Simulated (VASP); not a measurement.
Wanted: the native input for a VASP 6.6.1 run.

```yaml
Task: single point
Functional: PBE
Dispersion: D3(BJ)
Potentials_or_basis: VASP PAW PBE potentials, release 64 (In_d, As)
Cutoff: 400 eV
k_mesh: 6 × 6 × 1
Occupations: methfessel-paxton, width 0.05 eV
Spin: non-collinear spin, zero start, spin-orbit coupling
Starting_moments: "[[0, 0, 0], [0, 0, 0], [0, 0, 0], [0, 0, 0]] μB"
Dipole_correction: yes
Further_INCAR_settings: ALGO = Normal; EDIFF = 1e-06; NBANDS = 50; NELMDL = -8
```

The structure of InAs lies in POSCAR:

```
InAs
1.0
    4.3353545871      0.0000000000      0.0000000000
   -2.1676772936      3.7545272069      0.0000000000
    0.0000000000      0.0000000000     18.8390631830
In As
2 2
Direct
    0.3333333333      0.6666666666      0.2787537501
    1.1111111111      0.5555555555      0.4656094190
    0.6666666667      0.3333333333      0.2388653807
    0.7777777778      0.8888888889      0.4240435937
```

One way to write it, as run:

INCAR

```
PREC = Accurate
ENCUT = 400
EDIFF = 1E-6
ISMEAR = 1
SIGMA = 0.05
LREAL = F
LASPH = T
NELM = 200
ALGO = Normal
ISIF = 2
LWAVE = F
LCHARG = F
LNONCOLLINEAR = T
MAGMOM = 0 0 0 0 0 0 0 0 0 0 0 0
LORBIT = 11
LSORBIT = T
GGA_COMPAT = F
LORBMOM = T
LDIPOL = T
IDIPOL = 3
DIPOL = 0.5 0.5 0.352
GGA = PE
IVDW = 12
NBANDS = 50
NELMDL = -8
```

KPOINTS

```
regular mesh
0
Gamma
  6 6 1
```

Potentials or basis: VASP PAW PBE potentials, release 64 (In_d, As).

Run with:

```console
$ cat potpaw_PBE.64/In_d/POTCAR potpaw_PBE.64/As/POTCAR > POTCAR
$ mpirun -np 1 vasp_ncl > vasp.out
```

Results of the run:

```json
{"Largest force": "0.194 eV/Å", "Net moment": "0.00 μB per cell", "Valence electrons inside the program's atomic spheres": "In 11.40; As 2.75, 2.74", "Dispersion energy per atom": "-0.213 eV"}
```

Wall time 16 min on 1 thread of Intel Xeon 8259CL, on a shared host, peak memory 0.9 GiB.
